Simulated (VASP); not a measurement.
A run of VASP 6.6.1 is set up as follows.

INCAR

```
SYSTEM = Mg33S31
PREC = Accurate ; ENCUT = 450
EDIFF = 1E-7 ; ISMEAR = -1
SIGMA = 0.05 ; LREAL = Auto
LASPH = .True. ; NELM = 120
ALGO = Normal ; ISIF = 2
LWAVE = .False. ; LCHARG = .False.
GGA = PS ; IBRION = 2
NSW = 100 ; EDIFFG = -0.03
NELECT = 250.0 ; ISYM = -1
GGA_COMPAT = .False. ; NELMIN = 4
KPAR = 1
```

The input KPOINTS:

```
explicit points
1
Reciprocal
  0.25000000   0.25000000   0.25000000 1
```

File POSCAR:

```
Mg33S31
1.0
   10.3639610000      0.0000000000      0.0000000000
    0.0000000000     10.3639610000      0.0000000000
    0.0000000000      0.0000000000     10.3639610000
S Mg
31 33
Direct
    0.2471920000      0.0005480000      0.9978400000
    0.2490270000      0.9982380000      0.5001330000
    0.2527830000      0.4985260000      0.0020790000
    0.7458110000      0.9969570000      0.0003220000
    0.7482060000      0.9993020000      0.4987550000
    0.7513560000      0.4994890000      0.9994690000
    0.7483030000      0.5006540000      0.4994120000
    0.9958020000      0.2506730000      0.0005660000
    0.9968880000      0.2487070000      0.5017510000
    0.0025610000      0.7479110000      0.9998180000
    0.0023970000      0.7483920000      0.4997290000
    0.5009520000      0.2455070000      0.9997250000
    0.4984630000      0.2495490000      0.5009790000
    0.5003540000      0.7482210000      0.0020240000
    0.4993420000      0.7509680000      0.5012010000
    0.9995130000      0.9990860000      0.2524380000
    0.9984590000      0.9983720000      0.7502960000
    0.9993540000      0.5018770000      0.2497090000
    0.0010830000      0.4997660000      0.7510770000
    0.5002350000      0.9988450000      0.2489460000
    0.4977170000      0.0013590000      0.7472500000
    0.5027030000      0.4995510000      0.2497520000
    0.4972970000      0.4972990000      0.7500240000
    0.2483860000      0.2516430000      0.2516370000
    0.2512120000      0.2491080000      0.7510340000
    0.2472980000      0.7527110000      0.2503790000
    0.2523020000      0.7487040000      0.7472340000
    0.7458360000      0.2465290000      0.2483760000
    0.7480010000      0.2541730000      0.7478660000
    0.7520150000      0.7473010000      0.2519190000
    0.7477030000      0.7520230000      0.7535660000
    0.2509510000      0.4996590000      0.4950290000
    0.9964720000      0.0033960000      0.9999430000
    0.0013050000      0.0018940000      0.4984350000
    0.0012860000      0.5013100000      0.9974210000
    0.9967070000      0.5014260000      0.4992630000
    0.4999690000      0.9991230000      0.0035340000
    0.5007520000      0.9990890000      0.4999030000
    0.5002360000      0.5014650000      0.0029720000
    0.5039070000      0.4978710000      0.5033310000
    0.2514000000      0.2484500000      0.0025110000
    0.2504850000      0.2510400000      0.4984990000
    0.2503310000      0.7515700000      0.0018930000
    0.2482680000      0.7490110000      0.4998850000
    0.7551050000      0.2442310000      0.0031460000
    0.7499700000      0.2535590000      0.5019500000
    0.7475030000      0.7493700000      0.0013270000
    0.7475490000      0.7483380000      0.5014800000
    0.2497430000      0.9969870000      0.2524520000
    0.2513190000      0.9996460000      0.7508180000
    0.2482240000      0.5002520000      0.2520090000
    0.2494660000      0.5009880000      0.7508030000
    0.7541880000      0.0007970000      0.2498850000
    0.7498040000      0.0012230000      0.7499980000
    0.7482800000      0.5024930000      0.2477850000
    0.7486800000      0.4992890000      0.7517180000
    0.0019460000      0.2485610000      0.2518360000
    0.0036190000      0.2502500000      0.7494100000
    0.9994450000      0.7473870000      0.2480240000
    0.0002640000      0.7458650000      0.7458980000
    0.4992750000      0.2477200000      0.2508230000
    0.5008770000      0.2501570000      0.7495900000
    0.4995790000      0.7523390000      0.2480170000
    0.5023770000      0.7503540000      0.7496190000
```

Potentials or basis: VASP PAW PBE potentials, release 64 (S, Mg).

Launch:

```console
$ cat potpaw_PBE.64/S/POTCAR potpaw_PBE.64/Mg/POTCAR > POTCAR
$ mpirun -np 4 vasp_std > vasp.out
```

(1) Estimate the energy gained by relaxing.

Answers

(1) 35.8 meV/atom.

Caveat: the cell carries a net charge on a neutralising background, which shifts energy and pressure.

The PBEsol relaxation behind this (64 atoms in its input) took 9.8 min of wall time on 4 MPI ranks of Intel Xeon 6975P-C (Granite Rapids). The host was shared with other jobs, which can slow a run.
